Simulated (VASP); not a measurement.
# Ta (Im-3m) in VASP: notebook, part 2 of 2

VASP 6.6.1.

## (3) Single point, PBE

INCAR

```
SYSTEM = Ta
PREC     = Accurate       ! precision mode
ENCUT    = 500            ! plane-wave cutoff, eV
EDIFF    = 1E-6           ! SCF threshold, eV
ISMEAR   = 0              ! smearing method
SIGMA    = 0.1            ! smearing width, eV
LREAL    = .FALSE.        ! projectors in reciprocal space
LASPH    = .TRUE.         ! aspherical terms in the spheres
NELM     = 120            ! most SCF steps
ALGO     = Normal         ! electronic algorithm
ISIF     = 2              ! what is computed and relaxed
LWAVE    = .FALSE.        ! write WAVECAR
LCHARG   = .TRUE.         ! write CHGCAR
GGA      = PE             ! functional
LELF     = .TRUE.         ! ELF
LVHAR    = .TRUE.       
NBANDS   = 12             ! bands
GGA_COMPAT= .FALSE.
```

KPOINTS

```
Automatic mesh
0
G
  14 14 14
  0 0 0
```

POSCAR

```
Ta
1.0
   -1.6512800000      1.6512800000      1.6512800000
    1.6512800000     -1.6512800000      1.6512800000
    1.6512800000      1.6512800000     -1.6512800000
Ta
1
Direct
    0.0000000000      0.0000000000      0.0000000000
```

Potentials or basis: VASP PAW PBE potentials, release 64 (Ta_pv).

Launch:

```bash
$ cat potpaw_PBE.64/Ta_pv/POTCAR > POTCAR
$ mpirun -np 1 vasp_std > vasp.out
```

Wall time 9.1 s (1 thread of Intel Xeon 8481C, shared host); peak memory 0.15 GiB.

It converged, with:

```yaml
Free_energy: -11.8188 eV
Pressure: 3.2 GPa
Band_gap_on_the_k_mesh: zero (an odd number of electrons rules out a gap without spin polarisation)
```

Levels at points of the mesh, in eV from the Fermi level:
| k point | band 3 | band 4 | band 5 | band 6 | band 7 | band 8 |
| --- | --- | --- | --- | --- | --- | --- |
| (0.00, 0.00, 0.00) | -33.06 | -7.91 | 0.74 | 0.74 | 0.74 | 4.02 |
| (0.50, 0.00, 0.00) | -33.07 | -4.37 | -1.53 | 1.60 | 3.90 | 4.93 |
| (0.50, 0.50, 0.50) | -33.88 | -3.79 | -3.79 | 6.84 | 6.84 | 6.84 |

Caveat: the cell stands under pressure; spin-orbit coupling is left out, which moves the levels of the heavy elements.

## (4) Single point, PBE

INCAR

```
SYSTEM = Ta
PREC = Accurate
ENCUT = 500
EDIFF = 1E-6
ISMEAR = 0
SIGMA = 0.1
LREAL = .FALSE.
LASPH = .TRUE.
NELM = 120
ALGO = Normal
ISIF = 2
LWAVE = .FALSE.
LCHARG = .FALSE.
GGA = PE
NBANDS = 12
GGA_COMPAT = .FALSE.
```

KPOINTS

```
regular mesh
0
G
  6 6 6
  0 0 0
```

POSCAR is that of step 3.

Launch:

```bash
$ cat potpaw_PBE.64/Ta_pv/POTCAR > POTCAR
$ mpirun -np 1 vasp_std > vasp.out
```

Wall time 3.9 s (1 thread of Intel Xeon 8481C, shared host); peak memory 0.13 GiB.

Results (log left out):

```
Free energy            : -11.7337 eV
Pressure               : 5.5 GPa
Band gap on the k mesh : zero (an odd number of electrons rules out a gap without spin polarisation)
```

Levels at points of the mesh, in eV from the Fermi level:
```
           k point  band 2  band 3  band 4  band 5  band 6  band 7  band 8  band 9
(0.00, 0.00, 0.00)  -33.07  -33.07   -7.88    0.75    0.75    0.75    4.03    4.03
(0.50, 0.00, 0.00)  -33.45  -33.07   -4.35   -1.52    1.62    3.91    4.93    7.81
(0.50, 0.50, 0.50)  -33.88  -33.88   -3.77   -3.77    6.85    6.85    6.85    8.69
```

Caveat: the k points lie up to 0.45 Å⁻¹ apart, too coarse for converged energies and pressures of a metal; spin-orbit coupling is left out, which moves the levels of the heavy elements.

## (5) Single point, PBE

INCAR

```
  ALGO = Normal
  EDIFF = 1E-6
  ENCUT = 500
  GGA = PE
  GGA_COMPAT = F
  ISIF = 2
  ISMEAR = 0
  LASPH = T
  LCHARG = F
  LREAL = F
  LWAVE = F
  NBANDS = 12
  NELM = 120
  PREC = Accurate
  SIGMA = 0.1
```

KPOINTS

```
k-points
0
Gamma
  14 14 14
```

POSCAR is that of step 4.

Potentials or basis: VASP PAW PBE potentials, release 64 (Ta_pv).

Launch:

```bash
$ cat potpaw_PBE.64/Ta_pv/POTCAR > POTCAR
$ mpirun -np 1 vasp_std > vasp.out
```

OUTCAR:

```text
EDIFF = 1E-6
   ENCUT = 500
   GGA = PE
   ISIF = 2
   ISMEAR = 0
   LASPH = T
   LREAL = F
   NELM = 120
   PREC = Accurate

 ion  position               nearest neighbor table
   1  0.000  0.000  0.000-

  LATTYP: Found a body centered cubic cell.
 ALAT       =     3.3025600000

  Lattice vectors:

 A1 = (  -1.6512800000,   1.6512800000,   1.6512800000)
 A2 = (   1.6512800000,  -1.6512800000,   1.6512800000)
 A3 = (   1.6512800000,   1.6512800000,  -1.6512800000)

Analysis of symmetry for initial positions (statically):
=====================================================================
 Subroutine PRICEL returns:
 Original cell was already a primitive cell.

 Routine SETGRP: Setting up the symmetry group for a
 body centered cubic supercell.

 Subroutine GETGRP returns: Found 48 space group operations
 (whereof 48 operations were pure point group operations)
 out of a pool of 48 trial point group operations.

The static configuration has the point symmetry O_h .

Analysis of symmetry for dynamics (positions and initial velocities):
=====================================================================
 Subroutine PRICEL returns:
[... 168 lines left out ...]
      4      -2.4298      2.00000
      5       6.2202      0.00000
      6       6.2202      0.00000
      7       6.2202      0.00000
      8       9.4939      0.00000
      9       9.4939      0.00000
     10      20.1813      0.00000
     11      20.4982      0.00000
     12      20.4982      0.00000
[... 331 lines left out ...]
 k-point    24 :       0.3571    0.2857    0.0000
  band No.  band energies     occupation
      1     -28.4882      2.00000
      2     -28.3089      2.00000
      3     -27.7343      2.00000
      4       2.9310      2.00000
      5       4.2306      2.00000
      6       4.7817      2.00000
      7       9.7130      0.00000
      8      10.2868      0.00000
      9      14.4348      0.00000
     10      16.5779      0.00000
     11      18.3688      0.00000
     12      20.1860      0.00000

 [... further k-points ...]

------------------------ aborting loop because EDIFF is reached ----------------------------------------

  FORCE on cell =-STRESS in cart. coord.  units (eV):
  Direction    XX          YY          ZZ          XY          YZ          ZX
  --------------------------------------------------------------------------------------
  -------------------------------------------------------------------------------------
  Total        0.3582328      0.3582328      0.3582328      0.0000000     -0.0000000      0.0000000
  in kB       31.8679203     31.8679203     31.8679203      0.0000000     -0.0000000      0.0000000
  external PRESSURE =      31.8679203 kB  Pullay stress =       0.0000000 kB

 VOLUME and BASIS-vectors are now :
 -----------------------------------------------------------------------------
  energy-cutoff  :      500.00
  volume of cell :       18.01
      direct lattice vectors                 reciprocal lattice vectors
    -1.651280000  1.651280000  1.651280000     0.000000000  0.302795407  0.302795407
     1.651280000 -1.651280000  1.651280000     0.302795407  0.000000000  0.302795407
     1.651280000  1.651280000 -1.651280000     0.302795407  0.302795407  0.000000000

 POSITION                                       TOTAL-FORCE (eV/Angst)
 -----------------------------------------------------------------------------------
      0.00000      0.00000      0.00000         0.000000      0.000000      0.000000
 -----------------------------------------------------------------------------------
    total drift:                                0.000000      0.000000      0.000000

  FREE ENERGIE OF THE ION-ELECTRON SYSTEM (eV)
  ---------------------------------------------------
  free  energy   TOTEN  =       -11.8188155072 eV

  energy  without entropy=      -11.8142530640  energy(sigma->0) =      -11.81653429
```

Wall time 14 s (1 thread of Intel Xeon 8481C, shared host); peak memory 0.15 GiB.

Results:

```yaml
Free_energy: -11.8188 eV
Pressure: 3.2 GPa
Band_gap_on_the_k_mesh: zero (an odd number of electrons rules out a gap without spin polarisation)
```

Levels at points of the mesh, in eV from the Fermi level:
| k point | band 1 | band 2 | band 3 | band 4 | band 5 | band 6 | band 7 | band 8 | band 9 | band 10 |
| --- | --- | --- | --- | --- | --- | --- | --- | --- | --- | --- |
| (0.00, 0.00, 0.00) | -33.06 | -33.06 | -33.06 | -7.91 | 0.74 | 0.74 | 0.74 | 4.02 | 4.02 | 14.70 |
| (0.50, 0.00, 0.00) | -34.24 | -33.44 | -33.07 | -4.37 | -1.53 | 1.60 | 3.90 | 4.93 | 7.81 | 11.74 |
| (0.50, 0.50, 0.50) | -33.88 | -33.88 | -33.88 | -3.79 | -3.79 | 6.84 | 6.84 | 6.84 | 8.67 | 8.67 |

Caveat: the cell stands under pressure; spin-orbit coupling is left out, which moves the levels of the heavy elements.

## (6) Overview

| k mesh | gap on the mesh (eV) | pressure (GPa) |
| --- | --- | --- |
| 24 × 24 × 24 | none | 3.1 |
| 14 × 14 × 14 | none | 3.2 |
| 6 × 6 × 6 | none | 5.5 |

Alike in all rows: task single point; level PBE; potentials or basis VASP PAW PBE potentials, release 64 (Ta_pv); no spin polarisation; cell as given; cutoff (eV) 500; smearing gaussian 0.1 eV.

Caveats: some runs use coarse meshes; spin-orbit coupling is left out, which moves the levels of the heavy elements; the cell stands under pressure (at least some runs).

Total energies depend on the potentials used, so only differences within one code and one set of settings carry meaning.
